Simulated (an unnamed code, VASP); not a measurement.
# Ta in VASP and in the unnamed code

Contents of INCAR:

```
ALGO = Normal
EDIFF = 1E-6
EDIFFG = -0.005
ENCUT = 600
GGA = PE
IBRION = 2
ISIF = 3
ISMEAR = -1
LASPH = T
LCHARG = F
LREAL = F
LWAVE = F
NELM = 100
NSW = 60
PREC = Accurate
SIGMA = 0.08
```

KPOINTS

```
k-points
0
Gamma
  12 12 12
```

File POSCAR:

```
Ta
1.0
    0.0000000000      2.8397911140      2.8397911140
    2.8397911140      0.0000000000      2.8397911140
    2.8397911140      2.8397911140      0.0000000000
Ta
2
Direct
   -0.1250000000     -0.1250000000     -0.1250000000
    0.1250000000      0.1250000000      0.1250000000
```

Input for the unnamed code:

```yaml
crystal:
  lattice:
    - [0.0, 2.839791114, 2.839791114]
    - [2.839791114, 0.0, 2.839791114]
    - [2.839791114, 2.839791114, 0.0]
  atoms:
    - { symbol: Ta, position: [-0.125, -0.125, -0.125] }
    - { symbol: Ta, position: [0.125, 0.125, 0.125] }
kpoints:
  mp_grid: { grid: [12, 12, 12] }
scf:
  occupations: { method: fermi_dirac, width: 0.08 }
hamiltonian:
  xc: pbe
  pseudopotentials: { kind: paw }
output:
  forces: true
  stress: true
relax:
  f_tol: 0.005
  max_steps: 40
  cell: {}
```

Alike in both runs: task relaxation of cell and atoms; functional PBE; k mesh 12 × 12 × 12; occupations fermi-dirac, width 0.08 eV; no spin polarisation.

|  | VASP | unnamed code |
| --- | --- | --- |
| version | VASP 6.6.1 | unnamed code |
| potentials or method | VASP PAW PBE potentials, release 64 (Ta_pv) | PAW with the unnamed code's default frozen-core files, scalar-relativistic |
| plane-wave cutoff (eV) | 600 | 420 |
| valence electrons in the cell | 22 | 26 |

|  | VASP | unnamed code | unnamed code less VASP |
| --- | --- | --- | --- |
| relaxed volume (Å³/atom) | 28.47 | 28.42 | -0.048 |
| relaxed cell length with the largest relative difference (Å) | 4.318 | 4.316 | -0.0025 |

VASP's potentials hold 22 valence electrons a cell and the unnamed code's 26, so a difference there can come from the potentials and not from the codes.

Spin-orbit coupling is off throughout. Noted on VASP's run: the volume moved by over 15 %.

How long it took:

|  | VASP | unnamed code |
| --- | --- | --- |
| wall time | not given | 25 s |
| run on | 1 core | 1 thread |
| processor | Intel Xeon 6975P-C | Arm Neoverse N1 |
| launch command | `mpirun -np 1 vasp_std > vasp.out` | `dft run input.yaml --threads 1 --pin off --max-ram 2048MiB --backend cpu --events-out ev --progress --plain --runs-dir out` |

Each time is that of a single run on a shared host, so it is rough. The unnamed code's time covers its whole relaxation, of 6 steps. The unnamed code was a development build. These times show the scale of the cost.
